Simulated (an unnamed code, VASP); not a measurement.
## Two plane-wave programs on ZrB

```xyz
2
Lattice="0.0000 2.3250 2.3250 2.3250 0.0000 2.3250 2.3250 2.3250 0.0000" Properties=species:S:1:pos:R:3 pbc="T T T"
Zr    0.0000    0.0000    0.0000
B     2.3250    2.3250    2.3250
```

Alike in both runs: task relaxation of cell and atoms; functional PBE; k mesh 10 × 10 × 10; occupations fermi-dirac, width 0.05 eV; no spin polarisation.

|  | VASP | unnamed code |
| --- | --- | --- |
| version | VASP 6.6.1 | unnamed code |
| potentials or method | VASP PAW PBE potentials, release 64 (Zr_sv, B) | unnamed-code PAW |
| plane-wave cutoff (eV) | 600 | 420 |
| valence electrons in the cell | 15 | 15 |

```csv
,VASP,unnamed code,unnamed code less VASP
"gap on the k mesh at the Fermi level, each at its own relaxed structure (eV)",none,none,-
relaxed volume (Å³/atom),14.75,14.74,-0.012
relaxed cell length with the largest relative difference (Å),3.468,3.467,-0.0009
```

A gap of «none» marks a metal or a gap that the smearing closes.

Noted on VASP's run: the volume moved by over 15 %. Noted on the unnamed code's run: the volume moved by over 15 %; the plane-wave basis is chosen anew once the cell has moved, so the energies of steps on either side of that aren't comparable.

How long it took:

|  | VASP | unnamed code |
| --- | --- | --- |
| wall time | not given | 5.9 s |
| run on | 1 core | 2 threads |
| processor | Intel Xeon 6975P-C | Intel Xeon Platinum 8259CL (Skylake/Cascade Lake) |
| launch command | `mpirun -np 1 vasp_std > vasp.out` | `dft run input.yaml --threads 2 --pin off --max-ram 5632MiB --backend cpu --events-out ev --progress --plain --runs-dir out` |

Each run was timed once on a host shared with other jobs, which can slow it. The unnamed code's time covers its whole relaxation, of 7 steps. The unnamed code was a development build.
